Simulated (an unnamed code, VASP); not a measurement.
# CsIn in VASP and in the unnamed code

```
Cs In
1.0
     4.79889    0.00000    0.00000
    -2.39945    4.15596    0.00000
     0.00000    0.00000    7.68526
Cs In
2 2
Direct
  0.33333 0.66667 0.00000
  0.66667 0.33333 0.50000
  0.33333 0.66667 0.38210
  0.66667 0.33333 0.88210
```

Alike in both runs: task relaxation of cell and atoms; functional PBE; k mesh 6 × 6 × 2; occupations gaussian, width 0.1 eV; no spin polarisation.

```csv
,VASP,unnamed code
version,VASP 6.6.1,unnamed code
potentials or method,"VASP PAW PBE potentials, release 64 (Cs_sv, In_d), cutoff 600 eV","scalar-relativistic, plane waves, PAW"
valence electrons in the cell,44,44
```

|  | VASP | unnamed code | unnamed code less VASP |
| --- | --- | --- | --- |
| gap on the k mesh at the Fermi level, each at its own relaxed structure (eV) | none | none | - |
| relaxed volume (Å³/atom) | 83.52 | 50.02 | -33.500 |
| relaxed length of the cell vector where the two differ most in proportion (Å) | 9.925 | 13.742 | +3.8168 |

A gap of «none» marks a metal or a gap that the smearing closes. One of these differences is far larger than is usual between the two programs; its cause wasn't traced.

The k mesh is coarse, so the values compare programs but aren't converged. Neither program's run includes spin-orbit coupling. Noted on VASP's run: the volume moved by over 15 %.

How long it took:

|  | VASP | unnamed code |
| --- | --- | --- |
| wall time | not given | 231 s |
| run on | 1 core | 1 thread |
| processor | virtual AMD Turin | Arm Neoverse V1 |
| launch command | `mpirun -np 1 vasp_std > vasp.out` | `dft run input.yaml --threads 1 --pin off --max-ram 2560MiB --backend cpu --events-out ev --progress --plain --runs-dir out` |

Each run was timed once on a shared host, so it is rough. The unnamed code's time covers its whole relaxation, of 28 steps. The unnamed code was a development build. These times show the scale of the cost.
